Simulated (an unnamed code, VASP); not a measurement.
# One calculation of HfN, two programs

```
Hf N
1.0
     3.10580    0.00000    0.00000
    -1.55290    2.68970    0.00000
     0.00000    0.00000    5.36819
Hf N
2 2
Direct
  0.66667 0.33333 0.75000
  0.33333 0.66667 0.25000
  0.00000 0.00000 0.00000
  0.00000 0.00000 0.50000
```

Alike in both runs: task single point; functional LDA; k mesh 8 × 8 × 4; no spin polarisation.

|  | VASP | unnamed code |
| --- | --- | --- |
| version | VASP 6.6.1 | unnamed code |
| potentials or method | VASP PAW LDA potentials, release 64 (Hf_pv, N), cutoff 520 eV | plane waves, PAW |
| occupations | methfessel-paxton of order 1, width 0.1 eV | cold, width 0.1 eV |
| valence electrons in the cell | 30 | 62 |

```csv
,VASP,unnamed code,unnamed code less VASP
pressure (GPa),-2.4,-1.3,+1.06
"traceless stress, the component that is largest in VASP (GPa)",0.18,0.23,+0.050
```

LDA's correlation is that of Perdew and Zunger in VASP and of Perdew and Wang (1992) in the unnamed code. VASP's potentials hold 30 valence electrons a cell and the unnamed code's 62, so a difference there can come from the potentials and not from the codes. The unnamed code's warnings: stress scf threshold loose, structure snapped to symmetry.

Neither program's run includes spin-orbit coupling.
